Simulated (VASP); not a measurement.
A run of VASP 6.6.1 is set up as follows.

Contents of POSCAR:

```
In3SbTe2
1.0
    4.4737500000      0.0000000000      0.0000000000
    0.0000000000      6.2520420000      0.0000000000
   -2.2368750000     -3.1260210000      6.5127920000
In Sb Te
3 1 2
Direct
    0.0000000000      0.0000000000      0.0000000000
    0.6609620000      0.6609620000      0.3219240000
    0.3390380000      0.3390380000      0.6780760000
    0.0000000000      0.5000000000      0.0000000000
    0.6712700000      0.1712700000      0.3425400000
    0.3287300000      0.8287300000      0.6574600000
```

Contents of INCAR.step1:

```
SYSTEM = In3SbTe2
ALGO     = Normal         ! electronic algorithm
EDIFF    = 1E-5           ! SCF threshold, eV
ENCUT    = 550            ! plane-wave cutoff, eV
GGA      = PE             ! functional
GGA_COMPAT= .False.      
ISMEAR   = 0              ! smearing method
LASPH    = .True.         ! aspherical terms in the spheres
LCHARG   = .False.        ! write CHGCAR
LREAL    = .False.        ! projectors in reciprocal space
LWAVE    = .True.         ! write WAVECAR
NBANDS   = 37             ! bands
NELM     = 120            ! most SCF steps
PREC     = Accurate       ! precision mode
SIGMA    = 0.05           ! smearing width, eV
```

Contents of INCAR.step2:

```
SYSTEM = In3SbTe2
ALGO     = Normal         ! electronic algorithm
EDIFF    = 1E-6           ! SCF threshold, eV
ENCUT    = 550            ! plane-wave cutoff, eV
GGA_COMPAT= .False.      
ISIF     = 2              ! what is computed and relaxed
ISMEAR   = 0              ! smearing method
ISTART   = 1            
LASPH    = .True.         ! aspherical terms in the spheres
LCHARG   = .False.        ! write CHGCAR
LMIXTAU  = .True.       
LREAL    = .False.        ! projectors in reciprocal space
LWAVE    = .False.        ! write WAVECAR
METAGGA  = R2SCAN         ! meta-GGA
NBANDS   = 37             ! bands
NELM     = 120            ! most SCF steps
PREC     = Accurate       ! precision mode
SIGMA    = 0.05           ! smearing width, eV
```

Contents of KPOINTS:

```
k-points
0
Gamma
  6 6 6
  0 0 0
```

Potentials or basis: VASP PAW PBE potentials, release 64 (In_d, Sb, Te).

The run is started by

```console
$ cat potpaw_PBE.64/In_d/POTCAR potpaw_PBE.64/Sb/POTCAR potpaw_PBE.64/Te/POTCAR > POTCAR
$ cp INCAR.step1 INCAR
$ mpirun -np 1 vasp_std > vasp.out
$ cp INCAR.step2 INCAR
$ mpirun -np 1 vasp_std > vasp.out
```

What does it give for the band gap on the k mesh?

Zero (bands 28 and 29 overlap by 2.18 eV).

Estimate the pressure.

-1.5 GPa.

Predict the largest force.

0.127 eV/Å.

Forces in eV/Å, atoms in the order of the input:
```
In   0.000  0.000  0.000
In   0.000  0.000 -0.127
In   0.000  0.000  0.127
Sb   0.000  0.000  0.000
Te   0.000  0.000 -0.011
Te   0.000  0.000  0.011
```

Caveat: the PAW data sets were made with another functional, which shifts forces and pressure a little; spin-orbit coupling is left out, which moves the levels of the heavy elements.

Time and hardware: the r2SCAN single point behind this (6 atoms in its input) took 15 min of wall time on one MPI rank of virtual AMD Turin. The host was shared, so the time is rough.
